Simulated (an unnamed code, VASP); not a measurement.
GaP: VASP beside the unnamed code

INCAR

```
ALGO     = Normal         # electronic algorithm
EDIFF    = 1E-6           # SCF threshold, eV
ENCUT    = 520            # plane-wave cutoff, eV
ISIF     = 2              # what is computed and relaxed
ISMEAR   = 0              # smearing method
LASPH    = T              # aspherical terms in the spheres
LCHARG   = T              # write CHGCAR
LELF     = T              # ELF
LREAL    = F              # projectors in reciprocal space
LVHAR    = T            
LWAVE    = F              # write WAVECAR
NBANDS   = 26             # bands
NELM     = 100            # most SCF steps
PREC     = Accurate       # precision mode
SIGMA    = 0.02           # smearing width, eV
```

The input KPOINTS:

```
k-points
0
Gamma
  8 6 8
```

POSCAR

```
GaP
1.0
    3.9554811087      0.0000000000      0.0000000000
    0.0000000000      5.5938950145      0.0000000000
    0.0000000000      0.0000000000      3.7480164972
Ga P
2 2
Direct
    0.0000000000      0.0030612817      0.0000000000
    0.5000000000      0.5030612817      0.5000000000
    0.5000000000      0.2469387183      0.0000000000
    0.0000000000      0.7469387183      0.5000000000
```

Input for the unnamed code:

```yaml
crystal:
  lattice:
    - [3.9554811087, 0.0, 0.0]
    - [0.0, 5.5938950145, 0.0]
    - [0.0, 0.0, 3.7480164972]
  atoms:
    - { symbol: Ga, position: [0.0, 0.0030612817, 0.0] }
    - { symbol: P, position: [0.5, 0.2469387183, 0.0] }
    - { symbol: Ga, position: [0.5, 0.5030612817, 0.5] }
    - { symbol: P, position: [0.0, 0.7469387183, 0.5] }
basis:
  ecutwfc: 420
kpoints:
  mp_grid: { grid: [8, 6, 8] }
  band_path:
    path:
      - [[0.0, 0.0, 0.0], [0.0, -1.0, 0.0], [0.0, -1.0, 0.2755372]]
      - [[0.0, 0.0, 0.7244628], [0.0, 0.0, 0.0], [-0.75, 0.0, 0.0]]
      - [[-0.25, -1.0, 0.0], [0.0, -1.0, 0.0]]
      - [[0.0, 0.0, 0.0], [0.0, -0.5, 0.5], [-0.5, -0.5, 0.5], [-0.5, -0.5, 0.0], [0.0, 0.0, 0.0], [-0.5, 0.0, 0.5], [-0.5, -0.5, 0.5]]
    npoints: 10
hamiltonian:
  xc: lda
  pseudopotentials: { kind: paw, paw: { folder: soft_1 } }
scf:
  occupations: { method: gaussian, width: 0.02 }
  n_extra_bands: 8
output:
  forces: true
  stress: true
  eigenvalues: true
```

Alike in both runs: task single point; functional LDA; k mesh 8 × 6 × 8; occupations gaussian, width 0.02 eV; no spin polarisation.

```csv
,VASP,unnamed code
version,VASP 6.6.1,unnamed code
potentials or method,"VASP PAW LDA potentials, release 64 (Ga_d, P), cutoff 520 eV","scalar-relativistic, plane waves, PAW"
valence electrons in the cell,36,36
```

The unnamed code gave:

```
gap on the k mesh at the Fermi level (eV) : 0.92
least direct gap on the mesh (eV)         : 1.05
pressure (GPa)                            : -4.4
```

Which values does VASP return?

gap on the k mesh at the Fermi level (eV): 0.93; least direct gap on the mesh (eV): 1.08; pressure (GPa): -4.4.

The unnamed code warns that its potentials were made for another functional, while VASP's fit it. LDA's correlation is that of Perdew and Zunger in VASP and of Perdew and Wang (1992) in the unnamed code.

How long it took:

- unnamed code: 5.9 s of wall time on 4 threads of an Intel Xeon Platinum 8488C (Sapphire Rapids), started by `dft run input.yaml --threads 4 --pin off --max-ram 10240MiB --backend cpu --events-out ev --progress --plain --runs-dir out`.

Each time is that of a single run on a host shared with other jobs, which can slow it. A run may also have computed things that aren't shown. The unnamed code was a development build. These times show the scale of the cost.
